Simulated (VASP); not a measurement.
# GaP (F-43m) in VASP: vibrations by perturbation theory with PBE

Aim: the vibrations by perturbation theory of GaP with PBE.

All numbers are computed with VASP 6.6.1; they aren't measurements. Logs are shortened: lines on timing, memory, paths and dates and some standing lists are left out, and cuts for length are marked.

### 1 The cell of the first run

It takes space group F-43m (No. 216, cubic). The conventional cell has a = 5.506 Å, b = 5.506 Å, c = 5.506 Å, α = 90.00°, β = 90.00°, γ = 90.00°. Within 3.1 Å of Ga (site symmetry -43m) lie 4 P at 2.38 Å. P (site symmetry -43m) has 4 Ga at 2.38 Å within 3.1 Å.

### 2 Vibrations by perturbation theory, PBE

INCAR reads:

```
ALGO = Normal
EDIFF = 1E-8
ENCUT = 500
GGA = PE
GGA_COMPAT = False
IBRION = 8
ISIF = 2
ISMEAR = 0
LASPH = True
LCHARG = False
LEPSILON = True
LREAL = False
LWAVE = False
NELM = 120
NSW = 1
PREC = Accurate
SIGMA = 0.01
```

KPOINTS reads:

```
k-points
0
Gamma
  8 8 8
```

POSCAR reads:

```
GaP
1.0
    0.0000000000      2.7529801815      2.7529801815
    2.7529801815      0.0000000000      2.7529801815
    2.7529801815      2.7529801815      0.0000000000
Ga P
1 1
Direct
    0.0000000000      0.0000000000      0.0000000000
    0.2500000000      0.2500000000      0.2500000000
```

Potentials or basis: VASP PAW PBE potentials, release 64 (Ga_d, P).

On the command line:

```bash
$ cat potpaw_PBE.64/Ga_d/POTCAR potpaw_PBE.64/P/POTCAR > POTCAR
$ mpirun -np 1 vasp_std > vasp.out
```

OUTCAR:

```text
EDIFF = 1E-8
   ENCUT = 500
   GGA = PE
   IBRION = 8
   ISIF = 2
   ISMEAR = 0
   LASPH = True
   LEPSILON = True
   LREAL = False
   NELM = 120
   NSW = 1
   PREC = Accurate

 ion  position               nearest neighbor table
   1  0.000  0.000  0.000-   2 2.38   2 2.38   2 2.38   2 2.38
   2  0.250  0.250  0.250-   1 2.38   1 2.38   1 2.38   1 2.38

  LATTYP: Found a face centered cubic cell.
 ALAT       =     5.5059603630

  Lattice vectors:

 A1 = (   0.0000000000,   2.7529801815,   2.7529801815)
 A2 = (   2.7529801815,   0.0000000000,   2.7529801815)
 A3 = (   2.7529801815,   2.7529801815,   0.0000000000)

Analysis of symmetry for initial positions (statically):
=====================================================================
 Subroutine PRICEL returns:
 Original cell was already a primitive cell.

 Routine SETGRP: Setting up the symmetry group for a
 face centered cubic supercell.

 Subroutine GETGRP returns: Found 24 space group operations
 (whereof 24 operations were pure point group operations)
 out of a pool of 48 trial point group operations.

The static configuration has the point symmetry T_d .

Analysis of symmetry for dynamics (positions and initial velocities):
=====================================================================
 Subroutine PRICEL returns:
 Original cell was already a primitive cell.

 Routine SETGRP: Setting up the symmetry group for a
 face centered cubic supercell.

 Subroutine GETGRP returns: Found 24 space group operations
 (whereof 24 operations were pure point group operations)
 out of a pool of 48 trial point group operations.

The dynamic configuration has the point symmetry T_d .

 Subroutine INISYM returns: Found 24 space group operations
 (whereof 24 operations are pure point group operations),
 and found     1 'primitive' translations

----------------------------------------------------------------------------------------

                                     Primitive cell

  volume of cell :      41.7291

  direct lattice vectors                    reciprocal lattice vectors
     0.000000000  2.752980181  2.752980181    -0.181621358  0.181621358  0.181621358
     2.752980181  0.000000000  2.752980181     0.181621358 -0.181621358  0.181621358
     2.752980181  2.752980181  0.000000000     0.181621358  0.181621358 -0.181621358

  length of vectors
     3.893301910  3.893301910  3.893301910     0.314577420  0.314577420  0.314577420

  position of ions in fractional coordinates (direct lattice)
     0.000000000  0.000000000  0.000000000
     0.250000000  0.250000000  0.250000000

  ion indices of the primitive-cell ions
   primitive index   ion index
                 1           1
                 2           2

----------------------------------------------------------------------------------------

 KPOINTS: k-points

Automatic generation of k-mesh.
 Grid dimensions read from file:
 generate k-points for:    8    8    8

 Generating k-lattice:

  Cartesian coordinates                     Fractional coordinates (reciprocal lattice)
    -0.022702670  0.022702670  0.022702670     0.125000000  0.000000000  0.000000000
     0.022702670 -0.022702670  0.022702670     0.000000000  0.125000000  0.000000000
[... 532 lines left out ...]
  ---------------------------------------------------
  free energy    TOTEN  =        -1.32172577 eV

  energy without entropy =       -1.32172577

------------------------ aborting loop because EDIFF is reached ----------------------------------------

--------------------------------------- Ionic step        2  -------------------------------------------

------------------------ aborting loop because EDIFF is reached ----------------------------------------

--------------------------------------- Ionic step        3  -------------------------------------------

------------------------ aborting loop because EDIFF is reached ----------------------------------------

 PIEZOELECTRIC TENSOR FIELD DIRECTION 3  (e Angst)
 -----------------------------------------------------------------------------
    -0.00022 -2.15723  0.00000           (  0.00000 -0.03338  0.00000)
    -2.15723 -0.00022  0.00000           ( -0.03338  0.00000  0.00000)
     0.00000  0.00000 -0.00137           (  0.00000  0.00000 -0.00000)

 PIEZOELECTRIC TENSOR FIELD DIRECTION 3  (C/m^2)
 -----------------------------------------------------------------------------
    -0.00008 -0.82826  0.00000
    -0.82826 -0.00008  0.00000
     0.00000  0.00000 -0.00052

--------------------------------------- Ionic step        4  -------------------------------------------

------------------------ aborting loop because EDIFF is reached ----------------------------------------

[... ionic steps 5 to 6 ...]

--------------------------------------- Ionic step        7  -------------------------------------------

 Free energy of the ion-electron system (eV)
  ---------------------------------------------------
  ---------------------------------------------------
  free energy    TOTEN  =        -0.04780922 eV

  energy without entropy =       -0.04780922

------------------------ aborting loop because EDIFF is reached ----------------------------------------

 INTERNAL STRAIN TENSOR  FOR ION    2  DIRECTION 1   (eV/Angst):
 -----------------------------------------------------------------------------
     0.01178  0.00000  0.00000
     0.00000 -0.00355 -6.30110
     0.00000 -6.30110 -0.00355

 MACROSCOPIC STATIC DIELECTRIC TENSOR (including local field effects in DFT)
 ------------------------------------------------------
          11.609465    -0.000000     0.000000
           0.000000    11.609465    -0.000000
           0.000000     0.000000    11.609465
 ------------------------------------------------------

 PIEZOELECTRIC TENSOR (including local field effects)  for field in x, y, z        (e  Angst)
          XX          YY          ZZ          XY          YZ          ZX
  --------------------------------------------------------------------------------
  x     0.00000    -0.00000     0.00000     0.00000    -2.16484     0.00000
  y     0.00000     0.00000     0.00000     0.00000     0.00000    -2.16484
  z    -0.00000     0.00000     0.00000    -2.16484     0.00000     0.00000

 PIEZOELECTRIC TENSOR (including local field effects)  for field in x, y, z        (C/m^2)
          XX          YY          ZZ          XY          YZ          ZX
  --------------------------------------------------------------------------------
  x     0.00000    -0.00000     0.00000     0.00000    -0.83118     0.00000
  y     0.00000     0.00000     0.00000     0.00000     0.00000    -0.83118
  z    -0.00000     0.00000     0.00000    -0.83118     0.00000     0.00000

 BORN EFFECTIVE CHARGES (including local field effects) (in |e|, cummulative output)
 ---------------------------------------------------------------------------------
 ion    1
    1     2.27390    -0.00000    -0.00000
    2    -0.00000     2.27390    -0.00000
    3    -0.00000    -0.00000     2.27390
 ion    2
    1    -2.27390     0.00000     0.00000
    2     0.00000    -2.27390     0.00000
    3     0.00000     0.00000    -2.27390

 INTERNAL STRAIN TENSOR FOR ION    2 for displacements in x,y,z  (eV/Angst):
          X           Y           Z          XY          YZ          ZX
  --------------------------------------------------------------------------------
  x     0.00000     0.00000     0.00000     0.00000    -6.30110     0.00000
  y     0.00000     0.00000     0.00000     0.00000     0.00000    -6.30110
  z     0.00000     0.00000     0.00000    -6.30110     0.00000     0.00000

 SECOND DERIVATIVES (NOT SYMMETRIZED)
 ------------------------------------
               1X          1Y          1Z          2X          2Y          2Z
  1X    -9.316465    0.000000    0.000000    9.316465    0.000000    0.000000
  1Y     0.000000   -9.316465    0.000000    0.000000    9.316465    0.000000
  1Z     0.000000    0.000000   -9.316465    0.000000    0.000000    9.316465
  2X     9.317496    0.000000    0.000000   -9.317496   -0.000000   -0.000000
  2Y     0.000000    9.317496    0.000000   -0.000000   -9.317496   -0.000000
  2Z     0.000000    0.000000    9.317496   -0.000000   -0.000000   -9.317496

 Eigenvectors and eigenvalues of the dynamical matrix
 ----------------------------------------------------

   1 f  =   10.304206 THz    64.743237 2PiTHz  343.711320 cm-1    42.614753 meV
             X         Y         Z           dx          dy          dz
      0.000000  0.000000  0.000000    -0.060304    0.543797   -0.090667
      1.376490  1.376490  1.376490     0.090481   -0.815925    0.136039
[... 21 lines left out ...]
   6 f/i=    0.000263 THz     0.001653 2PiTHz    0.008778 cm-1     0.001088 meV
             X         Y         Z           dx          dy          dz
      0.000000  0.000000  0.000000     0.808722    0.177925    0.082087
      1.376490  1.376490  1.376490     0.538997    0.118583    0.054709

--------------------------------------------------------------------------------------------------------

 MACROSCOPIC STATIC DIELECTRIC TENSOR IONIC CONTRIBUTION
 ------------------------------------------------------
           2.406547     0.000000    -0.000000
           0.000000     2.406547    -0.000000
           0.000000    -0.000000     2.406547
 ------------------------------------------------------

 ELASTIC MODULI CONTR FROM IONIC RELAXATION (kBar)
 Direction    XX          YY          ZZ          XY          YZ          ZX
 --------------------------------------------------------------------------------
 XX          -0.0000      0.0000      0.0000      0.0000      0.0000     -0.0000
 YY           0.0000     -0.0000     -0.0000      0.0000     -0.0000     -0.0000
 ZZ           0.0000     -0.0000     -0.0000      0.0000     -0.0000     -0.0000
 XY           0.0000      0.0000      0.0000   -161.6688      0.0000      0.0000
 YZ           0.0000     -0.0000     -0.0000     -0.0000   -161.6688     -0.0000
 ZX           0.0000     -0.0000     -0.0000      0.0000     -0.0000   -161.6688
 --------------------------------------------------------------------------------

 PIEZOELECTRIC TENSOR IONIC CONTR  for field in x, y, z        (C/m^2)
          XX          YY          ZZ          XY          YZ          ZX
  --------------------------------------------------------------------------------
  x    -0.00000     0.00000     0.00000     0.00000     0.58692     0.00000
  y    -0.00000     0.00000     0.00000    -0.00000     0.00000     0.58692
  z    -0.00000    -0.00000    -0.00000     0.58692    -0.00000    -0.00000
```

It took 7.7 min on 1 thread of Intel Xeon 8481C, shared host; peak memory 0.27 GiB.

What came out:

| Item | Value |
| --- | --- |
| Electronic dielectric tensor (diagonal) | 11.61 |
| Born charges (mean of the diagonal) | Ga +2.27; P -2.27 e |
| Highest phonon frequency at Γ, LO-TO splitting left out | 344 cm⁻¹ |

Phonon frequencies in cm⁻¹ (negative: imaginary):
```csv
q point,frequencies
"(0.000, 0.000, 0.000)",0 0 0 344 344 344
```

Electronic dielectric tensor:
```
11.61  0.00  0.00
 0.00 11.61  0.00
 0.00  0.00 11.61
```

Born effective charge tensors (e):
atom 1, Ga
```
2.27 0.00 0.00
0.00 2.27 0.00
0.00 0.00 2.27
```
atom 2, P
```
-2.27  0.00  0.00
 0.00 -2.27  0.00
 0.00  0.00 -2.27
```
